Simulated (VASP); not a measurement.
A run of VASP 6.6.1 is set up as follows.

INCAR

```
SYSTEM = SiO2
PREC = Accurate
ENCUT = 1340
EDIFF = 1E-6
ISMEAR = 0
SIGMA = 0.05
LREAL = .False.
LASPH = .True.
NELM = 120
ALGO = Normal
ISIF = 2
LWAVE = .False.
LCHARG = .True.
GGA = CA
LELF = .True.
LVHAR = .True.
NBANDS = 25
GGA_COMPAT = .False.
```

The input KPOINTS:

```
Automatic mesh
0
Gamma
  6 6 10
  0 0 0
```

POSCAR

```
SiO2
1.0
    4.2572501676      0.0000000000      0.0000000000
    0.0000000000      4.2572501676      0.0000000000
    0.0000000000      0.0000000000      2.5351924748
Si O
2 4
Direct
    0.5000000000      0.5000000000      0.5000000000
    0.0000000000      0.0000000000      0.0000000000
    0.6944252994      0.6944252994      0.0000000000
    0.1944252994      0.8055747006      0.5000000000
    0.3055747006      0.3055747006      0.0000000000
    0.8055747006      0.1944252994      0.5000000000
```

Potentials or basis: VASP PAW LDA potentials, release 64 (Si, O_h).

Launch:

```bash
$ cat potpaw_LDA.64/Si/POTCAR potpaw_LDA.64/O_h/POTCAR > POTCAR
$ mpirun -np 1 vasp_std > vasp.out
```

Predict the largest force.

0.398 eV/Å.

What does it give for the pressure?

5.0 GPa.

Predict the band gap on the k mesh.

6.00 eV.

Forces in eV/Å, atoms in the order of the input:
```
Si   0.000  0.000  0.000
Si   0.000  0.000  0.000
O   -0.281 -0.281  0.000
O   -0.281  0.281  0.000
O    0.281  0.281  0.000
O    0.281 -0.281  0.000
```

Caveat: the stress differs along the axes, from -8 to 31 GPa. A k mesh can miss the band edges.

Cost: the LDA single point behind this (6 atoms in its input) needed 11 min on one MPI rank of AMD EPYC 7571. The host was shared, so the time is rough.
